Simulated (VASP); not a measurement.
BaTe: single point with PBEsol

Crystal: BaTe.

```
Ba Te
1.0
     0.00000    3.47089    3.47089
     3.54031    0.00000    3.47089
     3.54031    3.47089    0.00000
Ba Te
1 1
Direct
  0.50000 0.50000 0.50000
  0.00000 0.00000 0.00000
```

| Property | Result |
| --- | --- |
| Program | VASP 6.6.1 |
| Task | single point |
| Functional | PBEsol |
| Potentials or basis | VASP PAW PBE potentials, release 64 (Ba_sv, Te) |
| Cutoff | 520 eV |
| k mesh | 8 × 8 × 8 |
| Occupations | gaussian, width 0.05 eV |
| Spin | no spin polarisation |

The pressure is -0.2 GPa and the band gap on the k mesh is 1.40 eV (least direct gap 1.77 eV).

Stress tensor (GPa, compression positive):
```
-1.06  0.00  0.00
 0.00  0.21  0.00
 0.00  0.00  0.21
```

Levels at points of the mesh, in eV from the valence-band top:
```tsv
k point	band 6	band 7	band 8	band 9	band 10	band 11
(0.00, 0.00, 0.00)	-0.05	0.00	0.00	2.73	2.76	2.89
(0.50, 0.00, 0.00)	-2.32	-1.18	-1.17	4.06	4.69	4.82
(0.50, 0.50, 0.00)	-1.15	-0.44	-0.40	1.40	4.37	4.59
(0.00, 0.50, 0.50)	-1.23	-0.37	-0.37	1.40	4.38	4.56
```

Wall time 100 s on 1 thread of Oxide Virtual Turin-like Processor, with other jobs on the host, peak memory 0.24 GiB.

Caveat: the PAW data sets were made with another functional, which shifts forces and pressure a little; spin-orbit coupling is left out, which moves the levels of the heavy elements. A k mesh can miss the band edges.
